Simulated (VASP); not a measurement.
Write the native input for VASP 6.6.1 that does the following.

```
Task                   : single point
Functional             : r2SCAN
Potentials or basis    : VASP PAW PBE potentials, release 64 (Cu)
Cutoff                 : 660 eV
k mesh                 : 10 × 10 × 3
Occupations            : methfessel-paxton, width 0.15 eV
Spin                   : no spin polarisation
Dipole correction      : no
Further INCAR settings : ALGO = Normal; EDIFF = 1e-06; NBANDS = 30
```

The system is Cu.

```xyz
4
Lattice="2.5308 0.0000 0.0000 -1.2654 2.1917 0.0000 0.0000 0.0000 8.2618" Properties=species:S:1:pos:R:3 pbc="T T T"
Cu    0.0000    0.0000    0.0000
Cu    0.0000    1.4611    2.0655
Cu    0.0000    0.0000    4.1309
Cu    1.2654    0.7306    6.1964
```

This isn't the form of Cu at room conditions, which is fcc.

The input as run:

POSCAR

```
Cu
1.0
    2.5307640300      0.0000000000      0.0000000000
   -1.2653820100      2.1917059400      0.0000000000
    0.0000000000      0.0000000000      8.2618150800
Cu
4
Direct
    0.0000000000      0.0000000000      0.0000000000
    0.3333333296      0.6666666697      0.2500000000
    0.0000000000      0.0000000000      0.5000000000
    0.6666666704      0.3333333303      0.7500000000
```

INCAR.step1

```
SYSTEM = Cu
PREC = Accurate
ENCUT = 660
ISMEAR = 1
SIGMA = 0.15
LREAL = .False.
LASPH = .True.
NELM = 120
NBANDS = 30
GGA = PE
ALGO = Normal
EDIFF = 1E-5
LWAVE = .True.
LCHARG = .False.
GGA_COMPAT = .False.
```

INCAR.step2

```
SYSTEM = Cu
PREC = Accurate
ENCUT = 660
EDIFF = 1E-6
ISMEAR = 1
SIGMA = 0.15
LREAL = .False.
LASPH = .True.
NELM = 120
ALGO = Normal
ISIF = 2
LWAVE = .False.
LCHARG = .False.
METAGGA = R2SCAN
LMIXTAU = .True.
NBANDS = 30
ISTART = 1
GGA_COMPAT = .False.
```

KPOINTS

```
regular mesh
0
Gamma
  10 10 3
  0 0 0
```

Potentials or basis: VASP PAW PBE potentials, release 64 (Cu).

The run is started by

```console
$ cat potpaw_PBE.64/Cu/POTCAR > POTCAR
$ cp INCAR.step1 INCAR
$ mpirun -np 1 vasp_std > vasp.out
$ cp INCAR.step2 INCAR
$ mpirun -np 1 vasp_std > vasp.out
```

Results of the run:

* Pressure: 0.5 GPa
* Band gap on the k mesh: zero (bands 22 and 23 overlap by 5.06 eV)

Caveat: the PAW data sets were made with another functional, which shifts forces and pressure a little.

Wall time 3.9 min on 1 thread of AMD EPYC 7R13 Processor (Zen 3), on a shared host, peak memory 0.18 GiB.
